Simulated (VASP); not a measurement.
**HoAuF4: single point with PBE**

Crystal: HoAuF4.

```
Ho Au F
1.0
     6.46722    0.00000    0.00000
    -3.23361    5.60078    0.00000
     0.00000    0.00000    3.16476
Ho Au F
1 1 4
Cartesian
  0.0000 0.0000 0.0000
  3.2336 1.8669 0.0000
  0.0000 3.7339 0.0000
  1.9451 4.8568 1.5824
  -1.9451 4.8568 1.5824
  0.0000 1.4879 1.5824
```

The cell was built from a structure type or drawn by symmetry, and may not be a known phase.

| Quantity | Value |
| --- | --- |
| Program | VASP 6.6.1 |
| Task | single point |
| Functional | PBE |
| Potentials or basis | VASP PAW PBE potentials, release 64 (Ho_3, Au, F), 4f in core |
| Cutoff | 600 eV |
| k mesh | 3 × 3 × 3 |
| Occupations | gaussian, width 0.15 eV |
| Spin | no spin polarisation |

```json
{"Pressure": "1.1 GPa", "Largest force": "0.209 eV/Å"}
```

Forces on the atoms (eV/Å):
```
Ho   0.000  0.000  0.000
Au   0.000  0.000  0.000
F    0.000  0.000  0.000
F   -0.181 -0.105  0.000
F    0.181 -0.105  0.000
F    0.000  0.209  0.000
```

Levels at points of the mesh, in eV from the Fermi level:
| k point | band 21 | band 22 | band 23 | band 24 | band 25 | band 26 | band 27 | band 28 |
| --- | --- | --- | --- | --- | --- | --- | --- | --- |
| (0.00, 0.00, 0.00) | -1.01 | -0.92 | -0.16 | -0.16 | 0.02 | 5.47 | 5.47 | 6.21 |

It took 81 s on 1 thread of Intel(R) Xeon(R) Platinum 8259CL CPU @ 2.50GHz (Skylake/Cascade Lake), on a shared host, peak memory 0.28 GiB.

Caveat: the k points lie up to 0.66 Å⁻¹ apart; spin-orbit coupling is left out, which moves the levels of the heavy elements; the 4f electrons are frozen in the core, so they carry no moment and show no levels; the run has no spin polarisation. Spin polarisation is off, so any magnetic state and its effect on volume and gap are missing.
